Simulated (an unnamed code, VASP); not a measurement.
One calculation of Pb3O2, two programs

```
Pb O
1.0
     1.76303    1.01789    9.60346
    -1.76303    1.01789    9.60346
     0.00000   -2.03577    9.60346
Pb O
3 2
Direct
  0.00000 0.00000 0.00000
  0.22043 0.22043 0.22043
  0.77957 0.77957 0.77957
  0.39038 0.39038 0.39038
  0.60962 0.60962 0.60962
```

Alike in both runs: functional PBE; k mesh 6 × 6 × 6; occupations gaussian, width 0.1 eV; no spin polarisation.

The unnamed code relaxed the structure, and its values are those at the end. VASP's run is a single point on that final structure, the one shown.

```csv
,VASP,unnamed code
version,VASP 6.6.1,unnamed code
potentials or method,"VASP PAW PBE potentials, release 64 (Pb_d, O)","scalar-relativistic, plane waves, PAW"
plane-wave cutoff (eV),520,420
valence electrons in the cell,54,54
```

```tsv
	VASP	unnamed code	unnamed code less VASP
gap on the k mesh at the Fermi level (eV)	none	none	-
pressure (GPa)	0.1	0.1	+0.04
rms of the force components (eV/Å)	0.005	0.002	-0.0028
```

A gap of «none» marks a metal or a gap that the smearing closes.

Spin-orbit coupling is off throughout.

Run times:

- unnamed code: 75 s of wall time on 1 thread of an Intel Xeon Platinum 8488C (Sapphire Rapids), started by `dft run input.yaml --threads 1 --pin off --max-ram 2560MiB --backend cpu --events-out ev --progress --plain --runs-dir out`.

Each run was timed once on a shared host, so it is rough. The unnamed code's time covers its whole relaxation, of 12 steps. The unnamed code was a development build. These times show the scale of the cost.
